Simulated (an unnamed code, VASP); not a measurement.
**K2BF6: VASP beside the unnamed code**

```
F B K
1.0
     0.00000    4.01337    4.01337
     4.01337    0.00000    4.01337
     4.01337    4.01337    0.00000
F B K
6 1 2
Direct
  0.79325 0.20675 0.20675
  0.20675 0.79325 0.20675
  0.20675 0.79325 0.79325
  0.79325 0.20675 0.79325
  0.20675 0.20675 0.79325
  0.79325 0.79325 0.20675
  0.00000 0.00000 0.00000
  0.25000 0.25000 0.25000
  0.75000 0.75000 0.75000
```

Alike in both runs: task single point; functional PBE; k mesh 4 × 4 × 4; occupations fermi-dirac, width 0.0119 eV; no spin polarisation.

|  | VASP | unnamed code |
| --- | --- | --- |
| version | VASP 6.6.1 | unnamed code |
| potentials or method | VASP PAW PBE potentials, release 64 (F, B, K_sv) | PAW plane waves |
| plane-wave cutoff (eV) | 600 | 420 |
| valence electrons in the cell | 63 | 63 |

VASP gave:

| Property | Result |
| --- | --- |
| gap on the k mesh at the Fermi level (eV) | none |
| pressure (GPa) | -2.6 |
| rms of the force components (eV/Å) | 0.373 |

Problem. What did the unnamed code give for the same quantities?

Solution. gap on the k mesh at the Fermi level (eV): none; pressure (GPa): -2.6; rms of the force components (eV/Å): 0.395.

Atom by atom the forces differ by 0.022 eV/Å (rms over components). A gap of «none» marks a metal or a gap that the smearing closes.

Cost of the runs:

|  | VASP | unnamed code |
| --- | --- | --- |
| wall time | not given | 13 s |
| run on | 1 core | 1 thread |
| processor | Intel Xeon 8259CL | Arm Neoverse V2 |
| launch command | `mpirun -np 1 vasp_std > vasp.out` | `dft run input.yaml --threads 1 --pin off --max-ram 2560MiB --backend cpu --events-out ev --progress --plain --runs-dir out` |

Each time is that of a single run on a host shared with other jobs, which can slow it. A time includes anything else that the run computed. The unnamed code was a development build.
